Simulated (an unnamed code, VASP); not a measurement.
**C: VASP beside the unnamed code**

```
CELL_PARAMETERS angstrom
1.25093 0.72222 6.72662
-1.25093 0.72222 6.72662
0.00000 -1.44444 6.72662
ATOMIC_POSITIONS crystal
C 0.08115 0.08115 0.08115
C 0.91885 0.91885 0.91885
C 0.25216 0.25216 0.25216
C 0.74784 0.74784 0.74784
```

Change from the starting cell: strain +0.015 along x and y, -0.030 along z, atoms carried along.

Alike in both runs: task single point; functional PBE; dispersion D3(BJ); k mesh 18 × 18 × 18; occupations gaussian, width 0.03 eV; no spin polarisation.

|  | VASP | unnamed code |
| --- | --- | --- |
| version | VASP 6.6.1 | unnamed code |
| potentials or method | VASP PAW PBE potentials, release 64 (C) | scalar-relativistic, plane waves, PAW |
| plane-wave cutoff (eV) | 520 | 420 |
| valence electrons in the cell | 16 | 16 |

|  | VASP | unnamed code | unnamed code less VASP |
| --- | --- | --- | --- |
| gap on the k mesh at the Fermi level (eV) | 0.31 | 0.30 | 0.000 |
| least direct gap on the mesh (eV) | 0.31 | 0.30 | 0.000 |
| pressure (GPa) | -11.4 | -11.8 | -0.42 |
| traceless stress, the component that is largest in VASP (GPa) | 12.57 | 13.05 | +0.478 |

Time and hardware:

|  | VASP | unnamed code |
| --- | --- | --- |
| wall time | not given | 6.8 s |
| run on | 1 core | 2 threads |
| processor | Intel Xeon 8259CL | Intel Xeon at 2.7 GHz |
| launch command | `mpirun -np 1 vasp_std > vasp.out` | `dft run input.yaml --threads 2 --pin off --max-ram 5120MiB --backend cpu --events-out ev --progress --plain --runs-dir out` |

Each time is that of a single run on a shared host, so it is rough. A time includes anything else that the run computed. The unnamed code was a development build.
